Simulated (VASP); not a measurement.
**TaN: single point with PBEsol**

Crystal: TaN.

```xyz
6
Lattice="2.9036 0.0000 0.0000 0.0000 9.0155 0.0000 0.0000 4.5077 2.6025" Properties=species:S:1:pos:R:3 pbc="T T T"
Ta    0.0000    0.0000    0.0000
Ta    1.4518    6.0103    0.0000
Ta    1.4518    3.0052    0.0000
N     0.0000    6.7616    1.3013
N     0.0000    4.5077    0.0000
N     0.0000    2.2539    1.3013
```

| Property | Result |
| --- | --- |
| Program | VASP 6.6.1 |
| Task | single point |
| Functional | PBEsol |
| Potentials or basis | VASP PAW PBE potentials, release 64 (Ta_sv_GW, N) |
| Cutoff | 600 eV |
| k mesh | 12 × 4 × 13 |
| Occupations | gaussian, width 0.1 eV |
| Spin | no spin polarisation |

```json
{
 "Pressure": "0.1 GPa",
 "Largest force": "0.010 eV/Å",
 "Band gap on the k mesh": "zero (bands 27 and 28 overlap by 2.22 eV)"
}
```

Forces in eV/Å, atoms in the order of the input:
```
Ta   0.000  0.000  0.000
Ta   0.000 -0.004 -0.009
Ta   0.000  0.004  0.009
N    0.000  0.000  0.000
N    0.000  0.000  0.000
N    0.000  0.000  0.000
```

Stress tensor (GPa, compression positive):
```
0.29 0.00 0.00
0.00 0.07 0.02
0.00 0.02 0.09
```

Levels at points of the mesh, in eV from the Fermi level:
```tsv
k point	band 23	band 24	band 25	band 26	band 27	band 28	band 29	band 30	band 31	band 32
(0.00, 0.00, 0.00)	-3.01	-3.01	-2.49	-2.10	-1.26	-1.26	0.85	0.86	1.16	2.19
(0.50, 0.00, 0.00)	-3.71	-3.10	-3.10	-1.91	0.87	0.88	1.55	1.71	2.52	2.52
(0.00, 0.50, 0.00)	-4.56	-3.40	-2.91	-1.69	-0.71	1.32	1.85	1.87	2.33	2.45
(0.50, 0.50, 0.00)	-4.46	-3.37	-3.09	-2.11	-1.22	1.06	1.36	3.13	3.42	3.58
```

It took 13 min on 1 thread of Intel(R) Xeon(R) 6975P-C (Granite Rapids), with other jobs on the host, peak memory 0.85 GiB.

Caveat: the PAW data sets were made with another functional, which shifts forces and pressure a little; spin-orbit coupling is left out, which moves the levels of the heavy elements.
